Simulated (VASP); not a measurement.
# BeZn3Te4 (I-42m) in VASP: relaxation of cell and atoms with PBE

Aim: the relaxation of cell and atoms of BeZn3Te4 with PBE.

Program: VASP 6.6.1. These are calculated values, not measurements. Logs are shortened: lines on timing, memory, paths and dates and some standing lists are left out, and cuts for length are marked.

### 1 The cell of the first run

The structure is tetragonal, space group I-42m (No. 121). Conventional cell: a = 5.744 Å, b = 5.744 Å, c = 11.487 Å, α = 90.00°, β = 90.00°, γ = 90.00°. Be (site symmetry -42m) has 4 Te at 2.49 Å within 3.3 Å. Zn (site symmetry -42m) has 4 Te at 2.49 Å within 3.3 Å. Zn (site symmetry -4) has 4 Te at 2.49 Å within 3.3 Å. Te (site symmetry m) has 3 Zn at 2.49 Å and 1 Be at 2.49 Å within 3.3 Å.

### 2 Relaxation of cell and atoms, PBE

The input, INCAR:

```
ALGO = Normal
EDIFF = 1E-7
EDIFFG = -0.04
ENCUT = 600
GGA = PE
GGA_COMPAT = F
IBRION = 2
ISIF = 3
ISMEAR = 0
LASPH = T
LCHARG = F
LREAL = F
LWAVE = F
NELM = 120
NELMIN = 4
NSW = 90
PREC = Accurate
SIGMA = 0.1
```

The input, KPOINTS:

```
k-points
0
Gamma
  4 4 4
```

The input, POSCAR:

```
BeZn3Te4
1.0
   -2.8718692700      2.8718692700      5.7437385400
    2.8718692700     -2.8718692700      5.7437385400
    2.8718692700      2.8718692700     -5.7437385400
Be Zn Te
1 3 4
Direct
    0.5000000000      0.5000000000      0.0000000000
    0.0000000000      0.0000000000      0.0000000000
    0.2500000000      0.7500000000      0.5000000000
    0.7500000000      0.2500000000      0.5000000000
    0.8750000000      0.8750000000      0.5000000000
    0.3750000000      0.3750000000      0.5000000000
    0.1250000000      0.6250000000      0.0000000000
    0.6250000000      0.1250000000      0.0000000000
```

Potentials or basis: VASP PAW PBE potentials, release 64 (Be, Zn, Te).

Run with:

```console
$ cat potpaw_PBE.64/Be/POTCAR potpaw_PBE.64/Zn/POTCAR potpaw_PBE.64/Te/POTCAR > POTCAR
$ mpirun -np 1 vasp_std > vasp.out
```

OUTCAR:

```text
EDIFF = 1E-7
   EDIFFG = -0.04
   ENCUT = 600
   GGA = PE
   IBRION = 2
   ISIF = 3
   ISMEAR = 0
   LASPH = T
   LREAL = F
   NELM = 120
   NELMIN = 4
   NSW = 90
   PREC = Accurate

 ion  position               nearest neighbor table
   1  0.500  0.500  0.000-   6 2.49   7 2.49   8 2.49   5 2.49
   2  0.000  0.000  0.000-   5 2.49   7 2.49   8 2.49   6 2.49
   3  0.250  0.750  0.500-   7 2.49   6 2.49   8 2.49   5 2.49
   4  0.750  0.250  0.500-   8 2.49   6 2.49   7 2.49   5 2.49
   5  0.875  0.875  0.500-   2 2.49   3 2.49   4 2.49   1 2.49
   6  0.375  0.375  0.500-   1 2.49   3 2.49   4 2.49   2 2.49
   7  0.125  0.625  0.000-   3 2.49   2 2.49   1 2.49   4 2.49
   8  0.625  0.125  0.000-   4 2.49   2 2.49   1 2.49   3 2.49

  LATTYP: Found a body centered tetragonal cell.
 ALAT       =     5.7437385400
 C/A-ratio  =     2.0000000000

  Lattice vectors:

 A1 = (  -2.8718692700,   2.8718692700,   5.7437385400)
 A2 = (   2.8718692700,  -2.8718692700,   5.7437385400)
 A3 = (   2.8718692700,   2.8718692700,  -5.7437385400)

Analysis of symmetry for initial positions (statically):
=====================================================================
 Subroutine PRICEL returns:
 Original cell was already a primitive cell.

 Routine SETGRP: Setting up the symmetry group for a
 body centered tetragonal supercell.

 Subroutine GETGRP returns: Found  8 space group operations
 (whereof  8 operations were pure point group operations)
 out of a pool of 16 trial point group operations.

The static configuration has the point symmetry D_2d.

Analysis of symmetry for dynamics (positions and initial velocities):
=====================================================================
 Subroutine PRICEL returns:
 Original cell was already a primitive cell.

 Routine SETGRP: Setting up the symmetry group for a
 body centered tetragonal supercell.

 Subroutine GETGRP returns: Found  8 space group operations
 (whereof  8 operations were pure point group operations)
 out of a pool of 16 trial point group operations.

The dynamic configuration has the point symmetry D_2d.

 Subroutine INISYM returns: Found  8 space group operations
 (whereof  8 operations are pure point group operations),
 and found     1 'primitive' translations

----------------------------------------------------------------------------------------

                                     Primitive cell

  volume of cell :     189.4890

  direct lattice vectors                    reciprocal lattice vectors
    -2.871869270  2.871869270  5.743738540     0.000000000  0.174102632  0.087051316
     2.871869270 -2.871869270  5.743738540     0.174102632  0.000000000  0.087051316
     2.871869270  2.871869270 -5.743738540     0.174102632  0.174102632  0.000000000

  length of vectors
     7.034614319  7.034614319  7.034614319     0.194652661  0.194652661  0.246218304

  position of ions in fractional coordinates (direct lattice)
[... 70 lines left out ...]
   PREC   = accura    normal or accurate (medium, high low for compatibility)
   ISTART =      0    job   : 0-new  1-cont  2-samecut
   ICHARG =      2    charge: 1-file 2-atom 10-const
   ISPIN  =      1    spin polarized calculation?
   LNONCOLLINEAR =      F non collinear calculations
   LSORBIT =      F    spin-orbit coupling
   LASPH  =      T    aspherical Exc in radial PAW
   ENCUT  =  600.0 eV  44.10 Ry    6.64 a.u.  14.05 14.05 14.05*2*pi/ulx,y,z
   NELM   =    120;   NELMIN=  4; NELMDL= -5     # of ELM steps
   EDIFF  = 0.1E-06   stopping-criterion for ELM
   LREAL  =      F    real-space projection
   EDIFFG = -.4E-01   stopping-criterion for IOM
   NSW    =     90    number of steps for IOM
   IBRION =      2    ionic relax: 0-MD 1-quasi-New 2-CG
   NFREE  =      1    steps in history (QN), initial steepest desc. (CG)
   ISIF   =      3    stress and relaxation
   ISYM   =      2    0-nonsym 1-usesym 2-fastsym
   POTIM  = 0.5000    time-step for ionic-motion
   TEBEG  =    0.0;   TEEND  =   0.0 temperature during run
   PSTRESS=    0.0 pullay stress
   NELECT =      62.0000    total number of electrons
   NUPDOWN=      -1.0000    fix difference up-down
   EMIN   =  10.00;   EMAX   =-10.00  energy-range for DOS
   EFERMI =   0.00;   METHOD = LEGACY
   ISMEAR =     0;   SIGMA  =   0.10  broadening in eV -4-tet -1-fermi 0-gaus
   EFERMI_NEDOS =   21; number of points for ismear=-14 and -15
   IALGO  =     38    algorithm
   IMIX   =      4    mixing-type and parameters
     AMIX     =   0.40;   BMIX     =  1.00
     AMIX_MAG =   1.60;   BMIX_MAG =  1.00
  volume/ion in A,a.u.               =      23.69       159.84
  Fermi-wavevector in a.u.,A,eV,Ry     =   1.128091  2.131783 17.314623  1.272589
  Thomas-Fermi vector in A             =   2.264780
   LORBIT       =      0    0 simple, 1 ext, 2 COOP (PROOUT), +10 PAW based schemes
   GGA     = PE    functional components
   LHFCALC =     F    Hartree Fock is set to
   AEXX    =    0.0000 exact exchange contribution
   IVDW    =     0    specifies the selected vdW correction
   LEPSILON=     F    determine dielectric tensor
   LRPA    =     F    only Hartree local field effects (RPA)
 conjugate gradient relaxation of ions
 non-spin polarized calculation
 Gauss-broadening in eV      SIGMA  =   0.10
  energy-cutoff  :      600.00
  volume of cell :      189.49
 maximum number of plane-waves:      6387
   NGX = 29   NGY = 29   NGZ = 29

--------------------------------------- Ionic step        1  -------------------------------------------

 number of electron      61.9999983 magnetization

 Free energy of the ion-electron system (eV)
  ---------------------------------------------------
  ext. energy  EPLUGINS =         0.00000000
  ---------------------------------------------------
  free energy    TOTEN  =       -21.75672905 eV

  energy without entropy =      -21.75672905  energy(sigma->0) =      -21.75672905

 E-fermi :   5.5019     XC(G=0):  -9.5370

 val. band max:        5.0213113185   @ k =   0.0000   0.0000   0.0000
 cond. band min:       6.9305428167   @ k =   0.0000   0.0000   0.0000
 fundamental gap:      1.9092314983
 Fermi energy:         5.5019102769

 k-point     1 :       0.0000    0.0000    0.0000
  band No.  band energies     occupation
      1      -7.8293      2.00000
      2      -6.1585      2.00000
      3      -6.1477      2.00000
      4      -6.1477      2.00000
      5      -2.5670      2.00000
      6      -2.5480      2.00000
[... 760 lines left out ...]
--------------------------------------- Ionic step        7  -------------------------------------------

 number of electron      61.9999968 magnetization

 Free energy of the ion-electron system (eV)
  ---------------------------------------------------
  ext. energy  EPLUGINS =         0.00000000
  ---------------------------------------------------
  free energy    TOTEN  =       -23.11467980 eV

  energy without entropy =      -23.11467980  energy(sigma->0) =      -23.11467980

 E-fermi :   3.7241     XC(G=0):  -8.8417

 val. band max:        3.2831617189   @ k =   0.0000   0.0000   0.0000
 cond. band min:       4.8671432762   @ k =   0.0000   0.0000   0.0000
 fundamental gap:      1.5839815573
 Fermi energy:         3.7240610130

 k-point     1 :       0.0000    0.0000    0.0000
  band No.  band energies     occupation
      1      -8.4064      2.00000
      2      -7.1676      2.00000
      3      -7.1518      2.00000
      4      -7.1518      2.00000
      5      -3.4941      2.00000
      6      -3.4721      2.00000
[... 544 lines left out ...]
  FREE ENERGIE OF THE ION-ELECTRON SYSTEM (eV)
  ---------------------------------------------------
  free  energy   TOTEN  =       -23.1146798047 eV

  energy  without entropy=      -23.1146798047  energy(sigma->0) =      -23.11467980

 reached required accuracy - stopping structural energy minimisation
```

OSZICAR:

```text
N       E                     dE             d eps       ncg     rms          rms(c)
DAV:   1     0.449348248468E+03    0.44935E+03   -0.29497E+04   962   0.195E+03
[... 84 lines left out ...]
DAV:   4    -0.231147593847E+02    0.12341E-02   -0.16592E-03  1075   0.365E-01    0.855E-02
DAV:   5    -0.231146888960E+02    0.70489E-04   -0.17990E-04  1111   0.253E-01    0.575E-02
DAV:   6    -0.231146772899E+02    0.11606E-04   -0.70011E-05  1134   0.107E-01    0.239E-02
DAV:   7    -0.231146782264E+02   -0.93649E-06   -0.18654E-05  1078   0.823E-02    0.626E-03
DAV:   8    -0.231146792571E+02   -0.10307E-05   -0.34241E-06  1163   0.184E-02    0.249E-03
DAV:   9    -0.231146797332E+02   -0.47612E-06   -0.58517E-07  1037   0.493E-03    0.172E-03
DAV:  10    -0.231146798047E+02   -0.71538E-07   -0.71056E-08   586   0.377E-03
   7 F= -.23114680E+02 E0= -.23114680E+02  d E =-.166666E-02
```

CONTCAR:

```text
BeZn3Te4
   1.00000000000000
    -3.0287895464397514    3.0287895464397514    6.0502182822259503
     3.0287895464397514   -3.0287895464397514    6.0502182822259503
     3.0287895464397514    3.0287895464397514   -6.0502182822259503
  Be              Zn              Te
     1     3     4
Direct
     0.5000000000000000    0.5000000000000000    1.0000000000000000
     1.0000000000000000    0.0000000000000000    1.0000000000000000
     0.2500000000000000    0.7500000000000000    0.5000000000000000
     0.7500000000000000    0.2500000000000000    0.5000000000000000
     0.8543342863556789    0.8543342863556789    0.4709419695204957
     0.3833923168351832    0.3833923168351831    0.5290580304795043
     0.1456657136443212    0.6166076831648168    0.0000000000000000
     0.6166076831648168    0.1456657136443212    0.0000000000000000

  0.00000000E+00  0.00000000E+00  0.00000000E+00
  0.00000000E+00  0.00000000E+00  0.00000000E+00
  0.00000000E+00  0.00000000E+00  0.00000000E+00
  0.00000000E+00  0.00000000E+00  0.00000000E+00
  0.00000000E+00  0.00000000E+00  0.00000000E+00
  0.00000000E+00  0.00000000E+00  0.00000000E+00
  0.00000000E+00  0.00000000E+00  0.00000000E+00
  0.00000000E+00  0.00000000E+00  0.00000000E+00
```

Wall time 11 min (1 thread of Oxide Virtual Turin-like, shared host); peak memory 0.49 GiB.

What came out:

```
Free energy                           : -23.1147 eV
Relaxed volume                        : 27.75 Å³/atom
Relaxed cell                          : a = 7.413 Å, b = 7.413 Å, c = 7.413 Å, α = 131.77°, β = 131.77°, γ = 70.59°
Space group after relaxing (to 0.1 Å) : I-42m (No. 121)
Energy gained by relaxing             : 169.7 meV/atom
Ionic steps                           : 7
Pressure after relaxing               : -0.1 GPa
Largest force after relaxing          : 0.031 eV/Å
Band gap on the k mesh                : 1.58 eV
```

Forces on the atoms (eV/Å):
```
Be   0.000  0.000  0.000
Zn   0.000  0.000  0.000
Zn   0.000  0.000  0.000
Zn   0.000  0.000  0.000
Te  -0.009 -0.009  0.028
Te   0.009  0.009  0.028
Te  -0.009  0.009 -0.028
Te   0.009 -0.009 -0.028
```

The path:
```tsv
step	energy change (eV)	largest force (eV/Å)	pressure (GPa)	volume (Å³)
1	0.0000	1.5283	11.42	189.49
2	-1.1168	0.4010	-2.96	239.64
3	-1.2411	0.6091	-0.48	225.09
4	-1.3053	0.4265	-0.27	223.41
5	-1.3563	0.0625	0.28	220.17
6	-1.3563	0.0657	0.26	220.27
7	-1.3580	0.0311	-0.11	222.01
```

Final structure:
```
CELL_PARAMETERS angstrom
-3.02879 3.02879 6.05022
3.02879 -3.02879 6.05022
3.02879 3.02879 -6.05022
ATOMIC_POSITIONS crystal
Be 0.50000 0.50000 0.00000
Zn 0.00000 0.00000 0.00000
Zn 0.25000 0.75000 0.50000
Zn 0.75000 0.25000 0.50000
Te 0.85433 0.85433 0.47094
Te 0.38339 0.38339 0.52906
Te 0.14567 0.61661 0.00000
Te 0.61661 0.14567 0.00000
```

Caveat: the volume moved by over 15 % at a fixed basis, so the end points are rough; spin-orbit coupling is left out, which moves the levels of the heavy elements. A k mesh can miss the band edges.
